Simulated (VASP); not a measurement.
Wanted: the native input for a VASP 6.6.1 run.

```yaml
Task: single point
Functional: PBE
Potentials_or_basis: VASP PAW PBE potentials, release 64 (Ta_pv, Be)
Cutoff: 520 eV
k_mesh: 6 × 6 × 6
Occupations: gaussian, width 0.1 eV
Spin: no spin polarisation
Dipole_correction: no
Further_INCAR_settings: ALGO = Normal; EDIFF = 1e-07; NBANDS = 14
```

The structure of TaBe lies in POSCAR:

```
TaBe
1.0
    2.9205902687      0.0000000000      0.0000000000
    0.0000000000      2.9205902687      0.0000000000
    0.0000000000      0.0000000000      2.9205902687
Ta Be
1 1
Direct
    0.0000000000      0.0000000000      0.0000000000
    0.5000000000      0.5000000000      0.5000000000
```

One way to write it, as run:

INCAR

```
PREC = Accurate ; ENCUT = 520
EDIFF = 1E-7 ; ISMEAR = 0
SIGMA = 0.1 ; LREAL = False
LASPH = True ; NELM = 100
ALGO = Normal ; ISIF = 2
LWAVE = False ; LCHARG = False
GGA = PE ; NBANDS = 14
```

KPOINTS

```
Automatic mesh
0
Gamma
  6 6 6
```

Potentials or basis: VASP PAW PBE potentials, release 64 (Ta_pv, Be).

Run with:

```bash
$ cat potpaw_PBE.64/Ta_pv/POTCAR potpaw_PBE.64/Be/POTCAR > POTCAR
$ mpirun -np 1 vasp_std > vasp.out
```

Results of the run:

- Pressure: 15.7 GPa
- Band gap on the k mesh: zero (an odd number of electrons rules out a gap without spin polarisation)

Caveat: the cell stands under pressure; spin-orbit coupling is left out, which moves the levels of the heavy elements.

Run time: 16 s on 1 thread of Oxide Virtual Turin-like Processor (shared host), peak memory 0.1 GiB.
